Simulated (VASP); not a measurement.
Input of a VASP 6.6.1 run:

File INCAR:

```
SYSTEM = SnAs
PREC     = Accurate       ! precision mode
ENCUT    = 500            ! plane-wave cutoff, eV
EDIFF    = 1E-6           ! SCF threshold, eV
ISMEAR   = -1             ! smearing method
SIGMA    = 0.0816         ! smearing width, eV
LREAL    = .FALSE.        ! projectors in reciprocal space
LASPH    = .TRUE.         ! aspherical terms in the spheres
NELM     = 120            ! most SCF steps
ALGO     = Normal         ! electronic algorithm
ISIF     = 2              ! what is computed and relaxed
LWAVE    = .FALSE.        ! write WAVECAR
LCHARG   = .TRUE.         ! write CHGCAR
GGA      = CA             ! functional
LELF     = .TRUE.         ! ELF
LVHAR    = .TRUE.       
NBANDS   = 16             ! bands
GGA_COMPAT= .FALSE.
```

The input KPOINTS:

```
regular mesh
0
G
  8 8 8
  0 0 0
```

The input POSCAR:

```
SnAs
1.0
    0.0000000000      2.8405000000      2.8405000000
    2.8405000000      0.0000000000      2.8405000000
    2.8405000000      2.8405000000      0.0000000000
Sn As
1 1
Direct
    0.0000000000      0.0000000000      0.0000000000
    0.5000000000      0.5000000000      0.5000000000
```

Potentials or basis: VASP PAW LDA potentials, release 64 (Sn_d, As).

Command:

```bash
$ cat potpaw_LDA.64/Sn_d/POTCAR potpaw_LDA.64/As/POTCAR > POTCAR
$ mpirun -np 1 vasp_std > vasp.out
```

(1) What does it give for the band gap on the k mesh?

(2) Estimate the pressure.

Answers

(1) zero (an odd number of electrons rules out a gap without spin polarisation).

(2) -0.2 GPa.

Caveat: spin-orbit coupling is left out, which moves the levels of the heavy elements; an odd number of electrons without spin polarisation forces a metal; a magnetic or distorted state may lie lower.

The LDA single point behind this (2 atoms in its input) took 22 s on one MPI rank of Intel Xeon 8481C. The host was shared with other jobs, which can slow a run.
